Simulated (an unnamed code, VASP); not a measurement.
**Sn3Se: VASP beside the unnamed code**

The input INCAR:

```
SYSTEM = Sn3Se
PREC = Accurate
ENCUT = 520
EDIFF = 1E-6
ISMEAR = -1
SIGMA = 0.05
LREAL = .False.
LASPH = .True.
NELM = 100
ALGO = Normal
ISIF = 2
LWAVE = .False.
LCHARG = .False.
GGA = PS
NBANDS = 32
```

File KPOINTS:

```
Automatic mesh
0
Gamma
  6 6 6
  0 0 0
```

File POSCAR:

```
Sn3Se
1.0
    4.7418790000      0.0000000000      0.0000000000
    0.0000000000      4.7418790000      0.0000000000
    0.0000000000      0.0000000000      4.7418790000
Sn Se
3 1
Direct
    0.5037980000      0.5040020000     -0.0019010000
    0.5112090000     -0.0083810000      0.4989670000
    0.0041860000      0.5094510000      0.5120050000
    0.0047890000     -0.0077060000     -0.0002770000
```

File input.yaml:

```yaml
crystal:
  lattice:
    - [4.741879, 0.0, 0.0]
    - [0.0, 4.741879, 0.0]
    - [0.0, 0.0, 4.741879]
  atoms:
    - { symbol: Sn, position: [0.503798, 0.504002, -0.001901] }
    - { symbol: Sn, position: [0.511209, -0.008381, 0.498967] }
    - { symbol: Sn, position: [0.004186, 0.509451, 0.512005] }
    - { symbol: Se, position: [0.004789, -0.007706, -0.000277] }
hamiltonian:
  xc: pbesol
  pseudopotentials: { kind: paw }
kpoints:
  mp_grid: { grid: [6, 6, 6] }
scf:
  occupations: { method: fermi_dirac, width: 0.05 }
output:
  forces: true
  stress: true
  eigenvalues: true
  write_density: true
  write_potential: true
  elf: true
  volumetric_format: npy
```

Change from the starting cell: atoms moved at random, drawn with an rms of 0.05 Å.

Alike in both runs: task single point; functional PBEsol; k mesh 6 × 6 × 6; occupations fermi-dirac, width 0.05 eV; no spin polarisation.

```csv
,VASP,unnamed code
version,VASP 6.6.1,unnamed code
potentials or method,"VASP PAW PBE potentials, release 64 (Sn_d, Se)",unnamed-code PAW
plane-wave cutoff (eV),520,420
valence electrons in the cell,48,58
```

|  | VASP | unnamed code | unnamed code less VASP |
| --- | --- | --- | --- |
| gap on the k mesh at the Fermi level (eV) | none | none | - |
| pressure (GPa) | -2.6 | -2.6 | +0.02 |
| rms of the force components (eV/Å) | 0.058 | 0.058 | -0.0004 |

VASP's potentials were made for PBE, not for PBEsol. Atom by atom the forces differ by 0.000 eV/Å (rms over components). A gap of «none» marks a metal or a gap that the smearing closes. With one functional, cell and mesh, what is left measures potentials, basis and numerics. VASP's potentials hold 48 valence electrons a cell and the unnamed code's 58, so a difference there can come from the potentials and not from the codes.

Run times:

|  | VASP | unnamed code |
| --- | --- | --- |
| wall time | not given | 34 s |
| run on | 1 core | 1 thread |
| processor | Intel Xeon Platinum 8259CL (Skylake/Cascade Lake) | Intel Xeon at 2.3 GHz |
| launch command | `mpirun -np 1 vasp_std > vasp.out` | `dft run input.yaml --threads 1 --pin off --max-ram 3584MiB --backend cpu --events-out ev --progress --plain --runs-dir out` |

Each time is that of a single run on a host shared with other jobs, which can slow it. A run may also have computed things that aren't shown. The unnamed code was a development build.
